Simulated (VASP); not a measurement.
Set up this calculation in VASP 6.6.1, as the native input.

* Task: single point
* Functional: PBE
* Potentials or basis: VASP PAW PBE potentials, release 64 (Mg, Cd, C, N)
* Cutoff: 600 eV
* k mesh: 4 × 4 × 4, shifted
* Occupations: gaussian, width 0.02 eV
* Spin: no spin polarisation
* Dipole correction: no
* Further INCAR settings: ALGO = Normal; EDIFF = 1e-06; NBANDS = 36

The structure of MgCdC4N4 lies in POSCAR:

```
MgCdC4N4
1.0
    6.2813013570      0.0000000000      0.0000000000
    0.0000000000      6.2813013570      0.0000000000
    0.0000000000      0.0000000000      6.2813013570
Mg Cd C N
1 1 4 4
Direct
    0.5000000000      0.5000000000      0.5000000000
    0.0000000000      0.0000000000      0.0000000000
    0.2047226322      0.2047226322      0.2047226322
    0.2047226322      0.7952773678      0.7952773678
    0.7952773678      0.2047226322      0.7952773678
    0.7952773678      0.7952773678      0.2047226322
    0.3117288946      0.3117288946      0.3117288946
    0.3117288946      0.6882711054      0.6882711054
    0.6882711054      0.3117288946      0.6882711054
    0.6882711054      0.6882711054      0.3117288946
```

One way to write it, as run:

INCAR

```
ALGO = Normal
EDIFF = 1E-6
ENCUT = 600
GGA = PE
GGA_COMPAT = F
ISIF = 2
ISMEAR = 0
LASPH = T
LCHARG = F
LREAL = F
LWAVE = F
NBANDS = 36
NELM = 120
PREC = Accurate
SIGMA = 0.02
```

KPOINTS

```
Automatic mesh
0
Gamma
  4 4 4
  0.5 0.5 0.5
```

Potentials or basis: VASP PAW PBE potentials, release 64 (Mg, Cd, C, N).

The run is started by

```sh
$ cat potpaw_PBE.64/Mg/POTCAR potpaw_PBE.64/Cd/POTCAR potpaw_PBE.64/C/POTCAR potpaw_PBE.64/N/POTCAR > POTCAR
$ mpirun -np 1 vasp_std > vasp.out
```

It gave:

```yaml
Pressure: 0.3 GPa
Largest_force: 0.418 eV/Å
Band_gap_on_the_k_mesh: 6.20 eV (least direct gap 6.28 eV)
```

Caveat: a shifted mesh leaves out Γ, where band edges can lie.

It took 70 s on 1 thread of Intel Xeon 8481C, with other jobs on the host, peak memory 0.37 GiB.
